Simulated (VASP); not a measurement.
Input of a VASP 6.6.1 run:

File POSCAR:

```
TiB
1.0
    0.0000000000      2.1010000000      2.1010000000
    2.1010000000      0.0000000000      2.1010000000
    2.1010000000      2.1010000000      0.0000000000
Ti B
1 1
Direct
    0.6881704852      0.7706098383      0.7706098383
    0.0000000000      0.0000000000      0.0000000000
```

The input INCAR.step1:

```
SYSTEM = TiB
PREC = Accurate
ENCUT = 550
ISMEAR = 0
SIGMA = 0.15
LREAL = .False.
LASPH = .True.
NELM = 120
NBANDS = 14
GGA = PE
ALGO = Normal
EDIFF = 1E-5
LWAVE = .True.
LCHARG = .False.
GGA_COMPAT = .False.
```

The input INCAR.step2:

```
SYSTEM = TiB
PREC = Accurate
ENCUT = 550
EDIFF = 1E-6
ISMEAR = 0
SIGMA = 0.15
LREAL = .False.
LASPH = .True.
NELM = 120
ALGO = Normal
ISIF = 2
LWAVE = .False.
LCHARG = .False.
METAGGA = R2SCAN
LMIXTAU = .True.
NBANDS = 14
ISTART = 1
GGA_COMPAT = .False.
```

KPOINTS

```
Automatic mesh
0
Gamma
  20 20 20
  0 0 0
```

Potentials or basis: VASP PAW PBE potentials, release 64 (Ti_sv, B).

Run with:

```sh
$ cat potpaw_PBE.64/Ti_sv/POTCAR potpaw_PBE.64/B/POTCAR > POTCAR
$ cp INCAR.step1 INCAR
$ mpirun -np 1 vasp_std > vasp.out
$ cp INCAR.step2 INCAR
$ mpirun -np 1 vasp_std > vasp.out
```

**Question.** What does it give for the largest force?

**Answer.** 4.407 eV/Å.

**Question.** Estimate the band gap on the k mesh.

**Answer.** Zero (an odd number of electrons rules out a gap without spin polarisation).

**Question.** Predict the pressure.

**Answer.** 123.4 GPa.

Stress tensor (GPa, compression positive):
```
123.40 -25.81 -25.81
-25.81 123.40  25.81
-25.81  25.81 123.40
```

Caveat: the cell differs from its parent crystal (all Ti atoms moved +0.150 Å, as atom 1 towards its neighbour atom 2 (B) at 1.820 Å); the cell stands under pressure; the PAW data sets were made with another functional, which shifts forces and pressure a little; an odd number of electrons without spin polarisation forces a metal; a magnetic or distorted state may lie lower.

Cost: the r2SCAN single point behind this (2 atoms in its input) needed 20 min of wall time on one MPI rank of virtual AMD Turin. The host was shared with other jobs.
